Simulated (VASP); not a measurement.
Here is a VASP 6.6.1 calculation.

Contents of INCAR:

```
SYSTEM = Si62As
ALGO     = Normal         ! electronic algorithm
EDIFF    = 1E-6           ! SCF threshold, eV
ENCUT    = 400            ! plane-wave cutoff, eV
GGA      = PS             ! functional
GGA_COMPAT= .False.      
ISIF     = 2              ! what is computed and relaxed
ISMEAR   = -1             ! smearing method
LASPH    = .True.         ! aspherical terms in the spheres
LCHARG   = .False.        ! write CHGCAR
LREAL    = Auto         
LWAVE    = .False.        ! write WAVECAR
NBANDS   = 164            ! bands
NELECT   = 254.0        
NELM     = 120            ! most SCF steps
PREC     = Accurate       ! precision mode
SIGMA    = 0.05           ! smearing width, eV
```

Contents of KPOINTS:

```
k-points
0
Gamma
  1 1 1
  0 0 0
```

The input POSCAR:

```
Si62As
1.0
   10.8655790000      0.0000000000      0.0000000000
    0.0000000000     10.8655790000      0.0000000000
    0.0000000000      0.0000000000     10.8655790000
Si As
62 1
Direct
    0.0019500000      0.9966100000      0.0016000000
    0.9982300000      0.9982000000      0.5007600000
    0.9990800000      0.5012000000      0.9987200000
    0.9948700000      0.5007800000      0.5041700000
    0.5011100000      0.9981800000      0.9978700000
    0.4965900000      0.0073700000      0.4962500000
    0.5045000000      0.5007700000      0.9945400000
    0.1253600000      0.1250800000      0.1250100000
    0.1278200000      0.1224300000      0.6253400000
    0.1254700000      0.6241300000      0.1251200000
    0.1252100000      0.6261800000      0.6251100000
    0.6256800000      0.1224100000      0.1274700000
    0.6256800000      0.1261900000      0.6253400000
    0.6254600000      0.6261800000      0.1248600000
    0.2512400000      0.2498800000      0.9992400000
    0.2484200000      0.2528700000      0.4993100000
    0.2575000000      0.7469200000      0.9931500000
    0.2521100000      0.7493700000      0.4992600000
    0.7511100000      0.2490800000      0.0036600000
    0.7508900000      0.2525900000      0.5018700000
    0.7514200000      0.7473900000      0.9964500000
    0.7177000000      0.7489600000      0.5326600000
    0.3762200000      0.3782700000      0.1211800000
    0.3789100000      0.3769100000      0.6215200000
    0.3760500000      0.8734300000      0.1236800000
    0.3820400000      0.8742000000      0.6217900000
    0.8751700000      0.3770100000      0.1278800000
    0.8737500000      0.3751000000      0.6328300000
    0.8744700000      0.8714100000      0.1258700000
    0.8707200000      0.8738400000      0.6270000000
    0.2491500000      0.9983200000      0.2488000000
    0.2532700000      0.9957000000      0.7500400000
    0.2504800000      0.4999300000      0.2501400000
    0.2546900000      0.5021800000      0.7477000000
    0.7504000000      0.9957100000      0.2529200000
    0.7531300000      0.0044700000      0.7527800000
    0.7480400000      0.5021800000      0.2543400000
    0.7348000000      0.5081300000      0.7344900000
    0.3712700000      0.1299700000      0.3709300000
    0.3763400000      0.1249300000      0.8734700000
    0.3772100000      0.6207500000      0.3768600000
    0.3941600000      0.6281800000      0.8570900000
    0.8738200000      0.1249300000      0.3760000000
    0.8793200000      0.1265600000      0.8789700000
    0.8574400000      0.6281900000      0.3938100000
    0.8691200000      0.6165600000      0.8687700000
    0.9995800000      0.2498800000      0.2508900000
    0.0039900000      0.2491000000      0.7507600000
    0.9935100000      0.7469300000      0.2571500000
    0.9967900000      0.7473900000      0.7510700000
    0.4996500000      0.2528600000      0.2480700000
    0.5022200000      0.2525800000      0.7505400000
    0.4996100000      0.7493600000      0.2517600000
    0.5330400000      0.7489300000      0.7173100000
    0.1215200000      0.3782800000      0.3758900000
    0.1282300000      0.3770100000      0.8748200000
    0.1240400000      0.8734400000      0.3757000000
    0.1262200000      0.8714100000      0.8741100000
    0.6218600000      0.3769100000      0.3785600000
    0.6331800000      0.3750700000      0.8734300000
    0.6221500000      0.8742200000      0.3816700000
    0.6273500000      0.8738300000      0.8703500000
    0.5202900000      0.5178800000      0.5199400000
```

Potentials or basis: VASP PAW PBE potentials, release 64 (Si, As).

Run with:

```sh
$ cat potpaw_PBE.64/Si/POTCAR potpaw_PBE.64/As/POTCAR > POTCAR
$ mpirun -np 1 vasp_gam > vasp.out
```

(1) What does it give for the largest force?

Results:

(1) 0.484 eV/Å.

Caveat: the k points lie up to 0.58 Å⁻¹ apart; the cell carries a net charge on a neutralising background, which shifts energy and pressure; the PAW data sets were made with another functional, which shifts forces and pressure a little.

Cost: the PBEsol single point behind this (63 atoms in its input) took 4.8 min on one MPI rank of Intel Xeon (Emerald Rapids). The host was shared, so the time is rough.
